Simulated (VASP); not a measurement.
Write the native input for VASP 6.6.1 that does the following.

| Property | Result |
| --- | --- |
| Task | single point |
| Functional | PBE |
| Potentials or basis | VASP PAW PBE potentials, release 64 (I, Ag) |
| Cutoff | 500 eV |
| k mesh | 7 × 7 × 7 |
| Occupations | fermi-dirac, width 0.05 eV |
| Spin | no spin polarisation |
| Dipole correction | no |
| Further INCAR settings | ALGO = Normal; EDIFF = 1e-06; NBANDS = 16 |

The structure of AgI lies in POSCAR:

```
AgI
1.0
    0.0000000000      3.1927581514      3.1927581514
    3.1927581514      0.0000000000      3.1927581514
    3.1927581514      3.1927581514      0.0000000000
I Ag
1 1
Direct
    0.7500000000      0.7500000000      0.7500000000
    0.0000000000      0.0000000000      0.0000000000
```

This cell differs from its parent crystal: volume scaled by 0.96.

The input as run:

INCAR

```
SYSTEM = AgI
  PREC = Accurate
  ENCUT = 500
  EDIFF = 1E-6
  ISMEAR = -1
  SIGMA = 0.05
  LREAL = .False.
  LASPH = .True.
  NELM = 120
  ALGO = Normal
  ISIF = 2
  LWAVE = .False.
  LCHARG = .False.
  GGA = PE
  NBANDS = 16
  GGA_COMPAT = .False.
```

KPOINTS

```
regular mesh
0
Gamma
  7 7 7
  0 0 0
```

Potentials or basis: VASP PAW PBE potentials, release 64 (I, Ag).

Launch:

```sh
$ cat potpaw_PBE.64/I/POTCAR potpaw_PBE.64/Ag/POTCAR > POTCAR
$ mpirun -np 1 vasp_std > vasp.out
```

It gave:

* Pressure: 3.9 GPa
* Band gap on the k mesh: 1.34 eV, direct

Caveat: spin-orbit coupling is left out, which moves the levels of the heavy elements.

Wall time 30 s on 1 thread of Intel Xeon 8259CL (shared host), peak memory 0.21 GiB.
